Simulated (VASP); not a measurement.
# Be3Se2S (P4mm) in VASP: single point with PBE

Aim: the single point of Be3Se2S with PBE.

All numbers are computed with VASP 6.6.1; they aren't measurements. Logs are shortened: lines on timing, memory, paths and dates and some standing lists are left out, and cuts for length are marked.

## Step 1: The cell of the first run

The structure is tetragonal, space group P4mm (No. 99). The conventional cell has a = 4.754 Å, b = 4.754 Å, c = 4.256 Å, α = 90.00°, β = 90.00°, γ = 90.00°. Within 2.8 Å of Be (site symmetry 4mm) lie 2 S at 2.11 to 2.14 Å and 4 Se at 2.38 Å. Be (site symmetry 4mm) has 2 Be at 2.09 to 2.17 Å and 4 Se at 2.59 Å within 2.8 Å. Within 2.8 Å of Be (site symmetry 4mm) lie 2 Be at 2.09 to 2.17 Å and 4 Se at 2.63 Å. Se (site symmetry 2mm) has 6 Be at 2.38 to 2.63 Å and 4 S at 3.16 to 3.22 Å and 4 Se at 3.36 Å within 3.4 Å. Within 2.8 Å of S (site symmetry 4mm) lie 2 Be at 2.11 to 2.14 Å.

The cell was generated, and may not be a known phase.

## Step 2: Single point, PBE

INCAR reads:

```
ALGO = Normal
EDIFF = 1E-6
ENCUT = 600
GGA = PE
GGA_COMPAT = False
ISIF = 2
ISMEAR = 0
LASPH = True
LCHARG = True
LELF = True
LREAL = False
LVHAR = True
LWAVE = False
NBANDS = 21
NELM = 120
PREC = Accurate
SIGMA = 0.15
```

KPOINTS reads:

```
k-points
0
Gamma
  3 3 3
```

POSCAR reads:

```
Be3Se2S
1.0
    4.7541991380      0.0000000000      0.0000000000
    0.0000000000      4.7541991380      0.0000000000
    0.0000000000      0.0000000000      4.2563834263
Be Se S
3 2 1
Direct
    0.0000000000      0.0000000000      0.0013530894
    0.5000000000      0.5000000000      0.2302911289
    0.5000000000      0.5000000000      0.7207682619
    0.5000000000      0.0000000000      0.9867989574
    0.0000000000      0.5000000000      0.9867989574
    0.0000000000      0.0000000000      0.4982298351
```

Potentials or basis: VASP PAW PBE potentials, release 64 (Be, Se, S).

Started as:

```sh
cat potpaw_PBE.64/Be/POTCAR potpaw_PBE.64/Se/POTCAR potpaw_PBE.64/S/POTCAR > POTCAR
mpirun -np 1 vasp_std > vasp.out
```

OUTCAR:

```text
EDIFF = 1E-6
   ENCUT = 600
   GGA = PE
   ISIF = 2
   ISMEAR = 0
   LASPH = True
   LREAL = False
   NELM = 120
   PREC = Accurate

 ion  position               nearest neighbor table
   1  0.000  0.000  0.001-   6 2.11   6 2.14   4 2.38   5 2.38   5 2.38   4 2.38
   2  0.500  0.500  0.230-   3 2.09   3 2.17
   3  0.500  0.500  0.721-   2 2.09   2 2.17
   4  0.500  0.000  0.987-   1 2.38   1 2.38
   5  0.000  0.500  0.987-   1 2.38   1 2.38
   6  0.000  0.000  0.498-   1 2.11   1 2.14

  LATTYP: Found a simple tetragonal cell.
 ALAT       =     4.7541991380
 C/A-ratio  =     0.8952892596

  Lattice vectors:

 A1 = (   4.7541991380,   0.0000000000,   0.0000000000)
 A2 = (   0.0000000000,   4.7541991380,   0.0000000000)
 A3 = (   0.0000000000,   0.0000000000,   4.2563834263)

Analysis of symmetry for initial positions (statically):
=====================================================================
 Subroutine PRICEL returns:
 Original cell was already a primitive cell.

 Routine SETGRP: Setting up the symmetry group for a
 simple tetragonal supercell.

 Subroutine GETGRP returns: Found  8 space group operations
 (whereof  8 operations were pure point group operations)
 out of a pool of 16 trial point group operations.

The static configuration has the point symmetry C_4v.

Analysis of symmetry for dynamics (positions and initial velocities):
=====================================================================
 Subroutine PRICEL returns:
 Original cell was already a primitive cell.

 Routine SETGRP: Setting up the symmetry group for a
 simple tetragonal supercell.

 Subroutine GETGRP returns: Found  8 space group operations
 (whereof  8 operations were pure point group operations)
 out of a pool of 16 trial point group operations.

The dynamic configuration has the point symmetry C_4v.

 Subroutine INISYM returns: Found  8 space group operations
 (whereof  8 operations are pure point group operations),
 and found     1 'primitive' translations

----------------------------------------------------------------------------------------

                                     Primitive cell

  volume of cell :      96.2045

  direct lattice vectors                    reciprocal lattice vectors
     4.754199138  0.000000000  0.000000000     0.210340369  0.000000000  0.000000000
     0.000000000  4.754199138  0.000000000     0.000000000  0.210340369  0.000000000
     0.000000000  0.000000000  4.256383426     0.000000000  0.000000000  0.234941240

  length of vectors
     4.754199138  4.754199138  4.256383426     0.210340369  0.210340369  0.234941240

  position of ions in fractional coordinates (direct lattice)
     0.000000000  0.000000000  0.001353089
     0.500000000  0.500000000  0.230291129
     0.500000000  0.500000000  0.720768262
     0.500000000  0.000000000  0.986798957
     0.000000000  0.500000000  0.986798957
     0.000000000  0.000000000  0.498229835

  ion indices of the primitive-cell ions
   primitive index   ion index
                 1           1
                 2           2
                 3           3
                 4           4
                 5           5
                 6           6

----------------------------------------------------------------------------------------

 KPOINTS: k-points

Automatic generation of k-mesh.
 Grid dimensions read from file:
 generate k-points for:    3    3    3

 Generating k-lattice:

  Cartesian coordinates                     Fractional coordinates (reciprocal lattice)
     0.070113456  0.000000000  0.000000000     0.333333333  0.000000000  0.000000000
     0.000000000  0.070113456  0.000000000     0.000000000  0.333333333  0.000000000
     0.000000000  0.000000000  0.078313747     0.000000000  0.000000000  0.333333333

  Length of vectors
     0.070113456  0.070113456  0.078313747

  Shift w.r.t. Gamma in fractional coordinates (k-lattice)
     0.000000000  0.000000000  0.000000000

 Subroutine IBZKPT returns following result:
 ===========================================

 Found      6 irreducible k-points:

 Following reciprocal coordinates:
            Coordinates               Weight
  0.000000  0.000000  0.000000      1.000000
  0.333333  0.000000  0.000000      4.000000
  0.333333  0.333333  0.000000      4.000000
  0.000000  0.000000  0.333333      2.000000
  0.333333  0.000000  0.333333      8.000000
  0.333333  0.333333  0.333333      8.000000
   k-points           NKPTS =      6   k-points in BZ     NKDIM =      6   number of bands    NBANDS=     21
   number of dos      NEDOS =    301   number of ions     NIONS =      6
   total plane-waves  NPLWV =  57600
   dimension x,y,z NGX =    40 NGY =   40 NGZ =   36
   dimension x,y,z NGXF=    80 NGYF=   80 NGZF=   72
   ions per type =               3   2   1
   NGX,Y,Z   is equivalent  to a cutoff of  13.99, 13.99, 14.06 a.u.
   NGXF,Y,Z  is equivalent  to a cutoff of  27.97, 27.97, 28.12 a.u.
 SYSTEM =  unknown system
   PREC   = accura    normal or accurate (medium, high low for compatibility)
   ISTART =      0    job   : 0-new  1-cont  2-samecut
   ICHARG =      2    charge: 1-file 2-atom 10-const
   ISPIN  =      1    spin polarized calculation?
   LNONCOLLINEAR =      F non collinear calculations
   LSORBIT =      F    spin-orbit coupling
   LASPH  =      T    aspherical Exc in radial PAW
   ENCUT  =  600.0 eV  44.10 Ry    6.64 a.u.   9.50  9.50  8.50*2*pi/ulx,y,z
   NELM   =    120;   NELMIN=  2; NELMDL= -5     # of ELM steps
   EDIFF  = 0.1E-05   stopping-criterion for ELM
   LREAL  =      F    real-space projection
   EDIFFG = 0.1E-04   stopping-criterion for IOM
   NSW    =      0    number of steps for IOM
   IBRION =     -1    ionic relax: 0-MD 1-quasi-New 2-CG
   NFREE  =      0    steps in history (QN), initial steepest desc. (CG)
   ISIF   =      2    stress and relaxation
   ISYM   =      2    0-nonsym 1-usesym 2-fastsym
   POTIM  = 0.5000    time-step for ionic-motion
   TEBEG  =    0.0;   TEEND  =   0.0 temperature during run
   PSTRESS=    0.0 pullay stress
   NELECT =      24.0000    total number of electrons
   NUPDOWN=      -1.0000    fix difference up-down
   EMIN   =  10.00;   EMAX   =-10.00  energy-range for DOS
   EFERMI =   0.00;   METHOD = LEGACY
   ISMEAR =     0;   SIGMA  =   0.15  broadening in eV -4-tet -1-fermi 0-gaus
   EFERMI_NEDOS =   21; number of points for ismear=-14 and -15
   IALGO  =     38    algorithm
   IMIX   =      4    mixing-type and parameters
     AMIX     =   0.40;   BMIX     =  1.00
     AMIX_MAG =   1.60;   BMIX_MAG =  1.00
  volume/ion in A,a.u.               =      16.03       108.20
  Fermi-wavevector in a.u.,A,eV,Ry     =   1.030576  1.947507 14.450573  1.062087
  Thomas-Fermi vector in A             =   2.164681
   LORBIT       =      0    0 simple, 1 ext, 2 COOP (PROOUT), +10 PAW based schemes
   GGA     = PE    functional components
   LHFCALC =     F    Hartree Fock is set to
   AEXX    =    0.0000 exact exchange contribution
   IVDW    =     0    specifies the selected vdW correction
   LEPSILON=     F    determine dielectric tensor
   LRPA    =     F    only Hartree local field effects (RPA)
 non-spin polarized calculation
 Gauss-broadening in eV      SIGMA  =   0.15
  energy-cutoff  :      600.00
  volume of cell :       96.20
 maximum number of plane-waves:      3253
 NGX is ok and might be reduce to    40

 number of electron      23.9999997 magnetization

 Free energy of the ion-electron system (eV)
  ---------------------------------------------------
  ext. energy  EPLUGINS =         0.00000000
  ---------------------------------------------------
  free energy    TOTEN  =       -20.37822077 eV

  energy without entropy =      -20.34289590  energy(sigma->0) =      -20.36055833

 E-fermi :   4.2991     XC(G=0):  -9.8100

 val. band max:        4.1723229582   @ k =   0.3333   0.0000   0.3333
 cond. band min:       4.3083198663   @ k =   0.3333   0.0000   0.0000
 fundamental gap:      0.1359969081
 Fermi energy:         4.2990941681

 k-point     1 :       0.0000    0.0000    0.0000
  band No.  band energies     occupation
      1     -10.4255      2.00000
      2      -7.7096      2.00000
      3      -7.2344      2.00000
      4      -1.6543      2.00000
      5      -1.6543      2.00000
      6      -1.0398      2.00000
[... 13 lines left out ...]
     20      10.7985      0.00000
     21      10.9927      0.00000

 k-point     2 :       0.3333    0.0000    0.0000
  band No.  band energies     occupation
      1      -9.9650      2.00000
      2      -8.5345      2.00000
      3      -7.2863      2.00000
      4      -1.0904      2.00000
      5      -0.8619      2.00000
      6      -0.7474      2.00000
[... 13 lines left out ...]
     20      11.4757      0.00000
     21      11.8160      0.00000

 k-point     3 :       0.3333    0.3333    0.0000
  band No.  band energies     occupation
      1      -9.5345      2.00000
      2      -8.6007      2.00000
      3      -7.8848      2.00000
      4      -2.3636      2.00000
      5      -0.5717      2.00000
      6      -0.3954      2.00000
[... 13 lines left out ...]
     20      12.2319      0.00000
     21      12.2969      0.00000

 k-point     4 :       0.0000    0.0000    0.3333
  band No.  band energies     occupation
      1      -9.9862      2.00000
      2      -8.0344      2.00000
      3      -7.6292      2.00000
      4      -1.1787      2.00000
      5      -1.1787      2.00000
      6      -0.5861      2.00000
[... 13 lines left out ...]
     20      13.2307      0.00000
     21      13.4489      0.00000

 k-point     5 :       0.3333    0.0000    0.3333
  band No.  band energies     occupation
      1      -9.5427      2.00000
      2      -8.4055      2.00000
      3      -7.9053      2.00000
      4      -1.5377      2.00000
      5      -0.5881      2.00000
      6      -0.1585      2.00000
[... 13 lines left out ...]
     20      12.3716      0.00000
     21      12.4646      0.00000

 k-point     6 :       0.3333    0.3333    0.3333
  band No.  band energies     occupation
      1      -9.1814      2.00000
      2      -8.4787      2.00000
      3      -8.1028      2.00000
      4      -2.6432      2.00000
      5      -1.9066      2.00000
      6       0.0031      2.00000
[... 13 lines left out ...]
     20      10.9894      0.00000
     21      11.7099      0.00000

------------------------ aborting loop because EDIFF is reached ----------------------------------------

  FORCE on cell =-STRESS in cart. coord.  units (eV):
  Direction    XX          YY          ZZ          XY          YZ          ZX
  --------------------------------------------------------------------------------------
  -------------------------------------------------------------------------------------
  Total       -0.0591499     -0.0591499      0.0099906      0.0000000      0.0000000      0.0000000
  in kB       -0.9850745     -0.9850745      0.1663817      0.0000000      0.0000000      0.0000000
  external PRESSURE =      -0.6012558 kB  Pullay stress =       0.0000000 kB

 VOLUME and BASIS-vectors are now :
 -----------------------------------------------------------------------------
  energy-cutoff  :      600.00
  volume of cell :       96.20
      direct lattice vectors                 reciprocal lattice vectors
     4.754199138  0.000000000  0.000000000     0.210340369  0.000000000  0.000000000
     0.000000000  4.754199138  0.000000000     0.000000000  0.210340369  0.000000000
     0.000000000  0.000000000  4.256383426     0.000000000  0.000000000  0.234941240

 POSITION                                       TOTAL-FORCE (eV/Angst)
 -----------------------------------------------------------------------------------
      0.00000      0.00000      0.00576        -0.000000      0.000000     -0.007660
      2.37710      2.37710      0.98021         0.000000      0.000000     -0.019514
      2.37710      2.37710      3.06787         0.000000      0.000000      0.029750
      2.37710      0.00000      4.20019         0.000000      0.000000      0.006684
      0.00000      2.37710      4.20019        -0.000000     -0.000000      0.006684
      0.00000      0.00000      2.12066         0.000000      0.000000     -0.015944
 -----------------------------------------------------------------------------------
    total drift:                                0.000000      0.000000     -0.000047

  FREE ENERGIE OF THE ION-ELECTRON SYSTEM (eV)
  ---------------------------------------------------
  free  energy   TOTEN  =       -20.3782207667 eV

  energy  without entropy=      -20.3428958970  energy(sigma->0) =      -20.36055833
```

It took 27 s on 1 thread of Intel Xeon 8481C, shared host; peak memory 0.24 GiB.

What came out:

```yaml
Free_energy: -20.3782 eV
Pressure: -0.1 GPa
Largest_force: 0.030 eV/Å
Band_gap_on_the_k_mesh: zero (bands 12 and 13 overlap by 1.46 eV)
```

Forces in eV/Å, atoms in the order of the input:
```
Be   0.000  0.000 -0.008
Be   0.000  0.000 -0.020
Be   0.000  0.000  0.030
Se   0.000  0.000  0.007
Se   0.000  0.000  0.007
S    0.000  0.000 -0.016
```

Caveat: the k points lie up to 0.49 Å⁻¹ apart, too coarse for converged energies and pressures of a metal.

The gap in the log of VASP goes by the Fermi energy; the results here count the filled bands.